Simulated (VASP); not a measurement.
# LaAl3N2 (P-62m) in VASP: relaxation of cell and atoms with PBE

Aim: the relaxation of cell and atoms of LaAl3N2 with PBE.

All numbers are computed with VASP 6.6.1; they aren't measurements. Logs are shortened: lines on timing, memory, paths and dates and some standing lists are left out, and cuts for length are marked.

**1. The cell of the first run**

The structure is hexagonal, space group P-62m (No. 189). Conventional cell: a = 4.687 Å, b = 4.687 Å, c = 5.799 Å, α = 90.00°, β = 90.00°, γ = 120.00°. Within 3.6 Å of La (site symmetry -62m) lie 6 N at 2.71 Å and 6 Al at 3.15 Å. Within 2.8 Å of Al (site symmetry m2m) lie 2 Al at 2.12 Å. N (site symmetry -6) has 3 N at 2.71 Å and 3 La at 2.71 Å and 6 Al at 3.39 Å within 3.6 Å.

The cell was generated, and may not be a known phase.

**2. Relaxation of cell and atoms, PBE**

INCAR reads:

```
SYSTEM = LaAl3N2
ALGO     = Normal         ! electronic algorithm
EDIFF    = 1E-7           ! SCF threshold, eV
EDIFFG   = -0.08          ! ionic threshold
ENCUT    = 600            ! plane-wave cutoff, eV
GGA      = PE             ! functional
GGA_COMPAT= .False.      
IBRION   = 2              ! ionic algorithm
ISIF     = 3              ! what is computed and relaxed
ISMEAR   = 0              ! smearing method
LASPH    = .True.         ! aspherical terms in the spheres
LCHARG   = .False.        ! write CHGCAR
LMAXMIX  = 6              ! l up to which the mixer works
LREAL    = .False.        ! projectors in reciprocal space
LWAVE    = .False.        ! write WAVECAR
NELM     = 200            ! most SCF steps
NELMIN   = 4            
NSW      = 36             ! ionic steps
PREC     = Accurate       ! precision mode
SIGMA    = 0.2            ! smearing width, eV
```

KPOINTS reads:

```
k-points
0
Gamma
  4 4 3
  0 0 0
```

POSCAR reads:

```
LaAl3N2
1.0
    4.6874867300      0.0000000000      0.0000000000
   -2.3437433700      4.0594825900      0.0000000000
    0.0000000000      0.0000000000      5.7990634500
La Al N
1 3 2
Direct
    0.0000000000      0.0000000000      0.0000000000
    0.7383769200      0.0000000000      0.5000000000
    0.0000000000      0.7383769200      0.5000000000
    0.2616230800      0.2616230800      0.5000000000
    0.3333333300      0.6666666700      0.0000000000
    0.6666666700      0.3333333300      0.0000000000
```

Potentials or basis: VASP PAW PBE potentials, release 64 (La, Al, N).

Command:

```sh
$ cat potpaw_PBE.64/La/POTCAR potpaw_PBE.64/Al/POTCAR potpaw_PBE.64/N/POTCAR > POTCAR
$ mpirun -np 1 vasp_std > vasp.out
```

OUTCAR:

```text
SYSTEM = LaAl3N2
   EDIFF = 1E-7
   EDIFFG = -0.08
   ENCUT = 600
   GGA = PE
   IBRION = 2
   ISIF = 3
   ISMEAR = 0
   LASPH = .True.
   LREAL = .False.
   NELM = 200
   NELMIN = 4
   NSW = 36
   PREC = Accurate

 ion  position               nearest neighbor table
   1  0.000  0.000  0.000-   5 2.71   6 2.71   6 2.71   5 2.71   6 2.71   5 2.71   4 3.15   4 3.15
                             2 3.15   2 3.15   3 3.15   3 3.15
   2  0.738  0.000  0.500-   4 2.12   3 2.12   3 3.04   4 3.04   4 3.04   3 3.04   1 3.15   1 3.15

   3  0.000  0.738  0.500-   4 2.12   2 2.12   4 3.04   2 3.04   2 3.04   4 3.04   1 3.15   1 3.15

   4  0.262  0.262  0.500-   2 2.12   3 2.12   3 3.04   2 3.04   2 3.04   3 3.04   1 3.15   1 3.15

   5  0.333  0.667  0.000-   1 2.71   1 2.71   1 2.71
   6  0.667  0.333  0.000-   1 2.71   1 2.71   1 2.71

  LATTYP: Found a hexagonal cell.
 ALAT       =     4.6874867300
 C/A-ratio  =     1.2371370383

  Lattice vectors:

 A1 = (   4.6874867300,   0.0000000000,   0.0000000000)
 A2 = (  -2.3437433700,   4.0594825900,   0.0000000000)
 A3 = (   0.0000000000,   0.0000000000,   5.7990634500)

Analysis of symmetry for initial positions (statically):
=====================================================================
 Subroutine PRICEL returns:
 Original cell was already a primitive cell.

 Routine SETGRP: Setting up the symmetry group for a
 hexagonal supercell.

 Subroutine GETGRP returns: Found 12 space group operations
 (whereof 12 operations were pure point group operations)
 out of a pool of 24 trial point group operations.

The static configuration has the point symmetry D_3h.

Analysis of symmetry for dynamics (positions and initial velocities):
=====================================================================
 Subroutine PRICEL returns:
 Original cell was already a primitive cell.

 Routine SETGRP: Setting up the symmetry group for a
 hexagonal supercell.

 Subroutine GETGRP returns: Found 12 space group operations
 (whereof 12 operations were pure point group operations)
 out of a pool of 24 trial point group operations.

The dynamic configuration has the point symmetry D_3h.

 Subroutine INISYM returns: Found 12 space group operations
 (whereof 12 operations are pure point group operations),
 and found     1 'primitive' translations

----------------------------------------------------------------------------------------

                                     Primitive cell

  volume of cell :     110.3490

  direct lattice vectors                    reciprocal lattice vectors
[... 84 lines left out ...]
   ISIF   =      3    stress and relaxation
   ISYM   =      2    0-nonsym 1-usesym 2-fastsym
   POTIM  = 0.5000    time-step for ionic-motion
   TEBEG  =    0.0;   TEEND  =   0.0 temperature during run
   PSTRESS=    0.0 pullay stress
   NELECT =      30.0000    total number of electrons
   NUPDOWN=      -1.0000    fix difference up-down
   EMIN   =  10.00;   EMAX   =-10.00  energy-range for DOS
   EFERMI =   0.00;   METHOD = LEGACY
   ISMEAR =     0;   SIGMA  =   0.20  broadening in eV -4-tet -1-fermi 0-gaus
   EFERMI_NEDOS =   21; number of points for ismear=-14 and -15
   IALGO  =     38    algorithm
   IMIX   =      4    mixing-type and parameters
     AMIX     =   0.40;   BMIX     =  1.00
     AMIX_MAG =   1.60;   BMIX_MAG =  1.00
  volume/ion in A,a.u.               =      18.39       124.11
  Fermi-wavevector in a.u.,A,eV,Ry     =   1.060537  2.004124 15.302992  1.124738
  Thomas-Fermi vector in A             =   2.195921
   LORBIT       =      0    0 simple, 1 ext, 2 COOP (PROOUT), +10 PAW based schemes
   GGA     = PE    functional components
   LHFCALC =     F    Hartree Fock is set to
   AEXX    =    0.0000 exact exchange contribution
   IVDW    =     0    specifies the selected vdW correction
   LEPSILON=     F    determine dielectric tensor
   LRPA    =     F    only Hartree local field effects (RPA)
 conjugate gradient relaxation of ions
 non-spin polarized calculation
 Gauss-broadening in eV      SIGMA  =   0.20
  energy-cutoff  :      600.00
  volume of cell :      110.35
 maximum number of plane-waves:      3707
 NGX is ok and might be reduce to    40

--------------------------------------- Ionic step        1  -------------------------------------------

 number of electron      29.9999999 magnetization

 Free energy of the ion-electron system (eV)
  ---------------------------------------------------
  ext. energy  EPLUGINS =         0.00000000
  ---------------------------------------------------
  free energy    TOTEN  =       -25.07587862 eV

  energy without entropy =      -24.98005711  energy(sigma->0) =      -25.02796787

------------------------ aborting loop because EDIFF is reached ----------------------------------------

  FORCE on cell =-STRESS in cart. coord.  units (eV):
  Direction    XX          YY          ZZ          XY          YZ          ZX
  --------------------------------------------------------------------------------------
  -------------------------------------------------------------------------------------
  Total        3.7490952      3.7490952      5.9642095     -0.0000000      0.0000000      0.0000000
  in kB       54.4337751     54.4337751     86.5954110     -0.0000001      0.0000000      0.0000000
  external PRESSURE =      65.1543204 kB  Pullay stress =       0.0000000 kB
[... 67 lines left out ...]
--------------------------------------- Ionic step        3  -------------------------------------------

 number of electron      30.0000001 magnetization

 E-fermi :   5.2400     XC(G=0):  -9.5981

 val. band max:        5.1808941674   @ k =   0.5000   0.0000   0.0000
 cond. band min:       5.2442750428   @ k =   0.5000   0.0000   0.3333
 fundamental gap:      0.0633808754
 Fermi energy:         5.2399805401

 k-point     1 :       0.0000    0.0000    0.0000
  band No.  band energies     occupation
      1     -26.4220      2.00000
      2     -10.4230      2.00000
      3     -10.0137      2.00000
      4     -10.0137      2.00000
      5      -7.4299      2.00000
      6      -5.8940      2.00000
[... 324 lines left out ...]
--------------------------------------- Ionic step        7  -------------------------------------------

 number of electron      30.0000001 magnetization

 Free energy of the ion-electron system (eV)
  ---------------------------------------------------
  ext. energy  EPLUGINS =         0.00000000
  ---------------------------------------------------
  free energy    TOTEN  =       -29.02318152 eV

  energy without entropy =      -28.91358990  energy(sigma->0) =      -28.96838571

 E-fermi :   6.1712     XC(G=0): -10.0170

 val. band max:        6.1504680158   @ k =   0.0000   0.0000   0.0000
 cond. band min:       6.2484707465   @ k =   0.2500   0.0000   0.3333
 fundamental gap:      0.0980027308
 Fermi energy:         6.1712032901

 k-point     1 :       0.0000    0.0000    0.0000
  band No.  band energies     occupation
      1     -24.9142      2.00000
      2      -9.0113      2.00000
      3      -8.6050      2.00000
      4      -8.6050      2.00000
      5      -6.9676      2.00000
      6      -4.9306      2.00000
[... 198 lines left out ...]
  FREE ENERGIE OF THE ION-ELECTRON SYSTEM (eV)
  ---------------------------------------------------
  free  energy   TOTEN  =       -29.0231815150 eV

  energy  without entropy=      -28.9135898991  energy(sigma->0) =      -28.96838571

 reached required accuracy - stopping structural energy minimisation
```

OSZICAR:

```text
N       E                     dE             d eps       ncg     rms          rms(c)
DAV:   1     0.260446464475E+03    0.26045E+03   -0.12192E+04   304   0.208E+03
DAV:   2     0.421938361587E+02   -0.21825E+03   -0.20796E+03   392   0.301E+02
DAV:   3    -0.193204436855E+02   -0.61514E+02   -0.59247E+02   482   0.153E+02
[... 86 lines left out ...]
DAV:   4    -0.290231843181E+02    0.13867E-03   -0.47161E-04   485   0.186E-01    0.230E-02
DAV:   5    -0.290231827025E+02    0.16155E-05   -0.57481E-05   464   0.569E-02    0.918E-03
DAV:   6    -0.290231824342E+02    0.26827E-06   -0.11902E-05   576   0.284E-02    0.537E-03
DAV:   7    -0.290231815749E+02    0.85938E-06   -0.19787E-06   437   0.129E-02    0.127E-03
DAV:   8    -0.290231815150E+02    0.59829E-07   -0.88389E-08   197   0.344E-03
   7 F= -.29023182E+02 E0= -.28968386E+02  d E =-.216672E-02
```

Run time: 3.2 min. Hardware: 1 thread of Intel Xeon 8481C, shared host; peak memory 0.3 GiB.

What came out:

```
Free energy                           : -29.0232 eV
Relaxed volume                        : 17.59 Å³/atom
Relaxed cell                          : a = 4.492 Å, b = 4.492 Å, c = 6.041 Å, α = 90.00°, β = 90.00°, γ = 120.00°
Space group after relaxing (to 0.1 Å) : P-62m (No. 189)
Energy gained by relaxing             : 657.9 meV/atom
Ionic steps                           : 7
Pressure after relaxing               : -0.1 GPa
Band gap on the k mesh                : zero (bands 15 and 16 overlap by 0.62 eV)
```

Forces in eV/Å, atoms in the order of the input:
```
La   0.000  0.000  0.000
Al  -0.002  0.000  0.000
Al   0.001 -0.002  0.000
Al   0.001  0.002  0.000
N    0.000  0.000  0.000
N    0.000  0.000  0.000
```

Stress tensor (GPa, compression positive):
```
-0.42  0.00  0.00
 0.00 -0.42  0.00
 0.00  0.00  0.58
```

Step by step:
```tsv
step	energy change (eV)	largest force (eV/Å)	pressure (GPa)	volume (Å³)
1	0.0000	8.9691	6.52	110.35
2	-2.9828	0.2953	-10.50	122.72
3	-3.1761	0.6605	-9.06	118.39
4	-3.9077	0.2990	2.99	102.53
5	-3.9455	0.0640	0.23	105.01
6	-3.9451	0.0415	-0.04	105.27
7	-3.9473	0.0023	-0.09	105.57
```

Final structure:
```xyz
6
Lattice="4.4922 0.0000 0.0000 -2.2461 3.8903 0.0000 0.0000 0.0000 6.0407" Properties=species:S:1:pos:R:3 pbc="T T T"
La    0.0000    0.0000    0.0000
Al    2.9840    0.0000    3.0203
Al   -1.4920    2.5843    3.0203
Al    0.7541    1.3061    3.0203
N     0.0000    2.5935    0.0000
N     2.2461    1.2968    0.0000
```

Levels at points of the mesh, in eV from the Fermi level:
```tsv
k point	band 13	band 14	band 15	band 16	band 17	band 18
(0.00, 0.00, 0.00)	-0.65	-0.59	-0.02	0.68	1.21	1.21
(0.50, 0.00, 0.00)	-1.49	-1.12	-0.13	-0.04	1.21	1.80
```

Caveat: the k points lie up to 0.40 Å⁻¹ apart in the final cell, too coarse for converged energies and pressures of a metal; spin-orbit coupling is left out, which moves the levels of the heavy elements.

The gap in the log of VASP goes by the Fermi energy; the results here count the filled bands.